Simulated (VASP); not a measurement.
A run of VASP 6.6.1 is set up as follows.

The input INCAR:

```
SYSTEM = CdTe
ALGO = Normal ; DIPOL = 0.5 0.5 0.379
EDIFF = 1E-6 ; ENCUT = 400
GGA = PE ; GGA_COMPAT = .FALSE.
IDIPOL = 3 ; ISIF = 2
ISMEAR = 0 ; IVDW = 12
LASPH = .TRUE. ; LCHARG = .FALSE.
LDIPOL = .TRUE. ; LREAL = .FALSE.
LWAVE = .FALSE. ; NBANDS = 26
NELM = 120 ; NELMDL = -8
PREC = Accurate ; SIGMA = 0.05
```

File KPOINTS:

```
k-points
0
G
  6 6 1
  0 0 0
```

The input POSCAR:

```
CdTe
1.0
    4.6795456518      0.0000000000      0.0000000000
   -2.3397728259      4.0526054126      0.0000000000
    0.0000000000      0.0000000000     18.5599104577
Cd Te
2 2
Direct
    0.3333333333      0.6666666667      0.2710118263
    0.0000000000      1.0000000000      0.5150838674
    0.6666666667      0.3333333333      0.2424580663
    0.3333333333      0.6666666667      0.4865301074
```

Potentials or basis: VASP PAW PBE potentials, release 64 (Cd, Te).

Run with:

```sh
$ cat potpaw_PBE.64/Cd/POTCAR potpaw_PBE.64/Te/POTCAR > POTCAR
$ mpirun -np 1 vasp_std > vasp.out
```

Question: What does it give for the dispersion energy per atom?

Answer: -0.201 eV.

Question: What does it give for the largest force?

Answer: 0.196 eV/Å.

Forces in eV/Å, atoms in the order of the input:
```
Cd   0.000  0.000  0.196
Cd   0.000  0.000 -0.058
Te   0.000  0.000  0.019
Te   0.000  0.000 -0.157
```

Timing: the PBE+D3(BJ) single point behind this (4 atoms in its input) took 60 s of wall time on one MPI rank of Intel Xeon 8481C. The host was shared, so the time is rough.
